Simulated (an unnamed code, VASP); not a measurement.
# SiMo3 in VASP and in the unnamed code

```
CELL_PARAMETERS angstrom
5.26147 -0.20266 0.41082
-0.21597 5.22319 0.28459
0.40462 0.27859 6.65819
ATOMIC_POSITIONS crystal
Si 0.95677 0.88630 0.63301
Si 0.77413 0.31510 0.83637
Si 0.36545 0.60069 0.73469
Mo 0.53520 0.11742 0.56937
Mo 0.03346 0.58961 0.05811
Mo 0.10737 0.36853 0.49670
Mo 0.19569 0.08400 0.90000
Mo 0.69742 0.61182 0.41126
Mo 0.86544 0.10072 0.23469
Mo 0.28563 0.85269 0.32091
Mo 0.44526 0.34874 0.14846
Mo 0.62352 0.83290 0.97267
```

Alike in both runs: functional PBE; k mesh 4 × 4 × 3; occupations gaussian, width 0.1 eV; no spin polarisation.

The unnamed code relaxed the structure, and its values are those at the end. VASP's run is a single point on that final structure, the one shown.

|  | VASP | unnamed code |
| --- | --- | --- |
| version | VASP 6.6.1 | unnamed code |
| potentials or method | VASP PAW PBE potentials, release 64 (Si, Mo_sv) | scalar-relativistic, plane waves, PAW |
| plane-wave cutoff (eV) | 520 | 420 |
| valence electrons in the cell | 138 | 138 |

```csv
,VASP,unnamed code,unnamed code less VASP
gap on the k mesh at the Fermi level (eV),none,none,-
rms of the force components (eV/Å),0.022,0.022,-0.0004
```

A gap of «none» marks a metal or a gap that the smearing closes.

Cost of the runs:

|  | VASP | unnamed code |
| --- | --- | --- |
| wall time | not given | 208 s |
| run on | 1 core | 2 threads |
| processor | AMD EPYC 9R45 (Zen 5) | Intel Xeon at 2.5 GHz (Skylake/Cascade Lake) |
| launch command | `mpirun -np 1 vasp_std > vasp.out` | `dft run input.yaml --threads 2 --pin off --max-ram 5120MiB --backend cpu --events-out ev --progress --plain --runs-dir out` |

Each time is that of a single run on a shared host, so it is rough. The unnamed code's time covers its whole relaxation, of 6 steps. The unnamed code was a development build.
